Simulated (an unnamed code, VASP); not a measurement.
## Two plane-wave programs on Sb2Se3

INCAR

```
SYSTEM = Sb2Se3
PREC     = Accurate       ! precision mode
ENCUT    = 500            ! plane-wave cutoff, eV
EDIFF    = 1E-7           ! SCF threshold, eV
ISMEAR   = 0              ! smearing method
SIGMA    = 0.15           ! smearing width, eV
LREAL    = .False.        ! projectors in reciprocal space
LASPH    = .True.         ! aspherical terms in the spheres
NELM     = 120            ! most SCF steps
ALGO     = Normal         ! electronic algorithm
ISIF     = 3              ! what is computed and relaxed
LWAVE    = .False.        ! write WAVECAR
LCHARG   = .False.        ! write CHGCAR
GGA      = PE             ! functional
IBRION   = 2              ! ionic algorithm
NSW      = 36             ! ionic steps
EDIFFG   = -0.08          ! ionic threshold
GGA_COMPAT= .False.      
NELMIN   = 4
```

KPOINTS

```
Automatic mesh
0
Gamma
  3 3 2
  0 0 0
```

POSCAR

```
Sb2Se3
1.0
    4.5623145000      0.0000000000      0.0000000000
   -2.2811572500      3.9510802500      0.0000000000
    0.0000000000      0.0000000000      7.1745656300
Sb Se
2 3
Direct
    0.6666666700      0.3333333300      0.7515948400
    0.3333333300      0.6666666700      0.2484051600
    0.6666666700      0.3333333300      0.3545858900
    0.3333333300      0.6666666700      0.6454141100
    0.0000000000      0.0000000000      0.0000000000
```

Input for the unnamed code:

```yaml
crystal:
  lattice:
    - [4.5623145, 0.0, 0.0]
    - [-2.28115725, 3.95108025, 0.0]
    - [0.0, 0.0, 7.17456563]
  atoms:
    - { symbol: Sb, position: [0.66666667, 0.33333333, 0.75159484] }
    - { symbol: Sb, position: [0.33333333, 0.66666667, 0.24840516] }
    - { symbol: Se, position: [0.66666667, 0.33333333, 0.35458589] }
    - { symbol: Se, position: [0.33333333, 0.66666667, 0.64541411] }
    - { symbol: Se, position: [0.0, 0.0, 0.0] }
basis:
  ecutwfc: 420
kpoints:
  mp_grid: { grid: [3, 3, 2] }
hamiltonian:
  xc: pbe
scf:
  occupations: { method: gaussian, width: 0.15 }
  lower_state_search: "off"
output:
  forces: true
  stress: true
  eigenvalues: true
relax:
  adjacent_minimum: "off"
  f_tol: 0.08
  max_steps: 16
  cell: { stress_tol: 0.8 }
```

Change from the starting cell: species swapped into the Sm2O3 type (P-3m1, No. 164).

Alike in both runs: task relaxation of cell and atoms; functional PBE; k mesh 3 × 3 × 2; occupations gaussian, width 0.15 eV; no spin polarisation.

```csv
,VASP,unnamed code
version,VASP 6.6.1,unnamed code
potentials or method,"VASP PAW PBE potentials, release 64 (Sb, Se), cutoff 500 eV","scalar-relativistic, plane waves, PAW"
valence electrons in the cell,28,78
```

```csv
,VASP,unnamed code,unnamed code less VASP
"gap on the k mesh at the Fermi level, each at its own relaxed structure (eV)",0.35,0.38,+0.036
relaxed volume (Å³/atom),29.65,29.83,+0.176
relaxed length of the cell vector where the two differ most in proportion (Å),10.154,10.207,+0.0522
```

VASP's potentials hold 28 valence electrons a cell and the unnamed code's 78, so a difference there can come from the potentials and not from the codes.

The k mesh is coarse, so the values compare programs but aren't converged. Neither program's run includes spin-orbit coupling.

Run times:

|  | unnamed code | VASP |
| --- | --- | --- |
| wall time | 28 s | not given |
| run on | 1 thread | 1 core |
| processor | Intel Xeon 6975P-C (Granite Rapids) | Intel Xeon Platinum 8559C (Emerald Rapids) |
| launch command | `dft run input.yaml --threads 1 --pin off --max-ram 2560MiB --backend cpu --events-out ev --progress --plain --runs-dir out` | `mpirun -np 1 vasp_std > vasp.out` |

Each time is that of a single run on a host shared with other jobs, which can slow it. The unnamed code's time covers its whole relaxation, of 16 steps. The unnamed code was a development build.
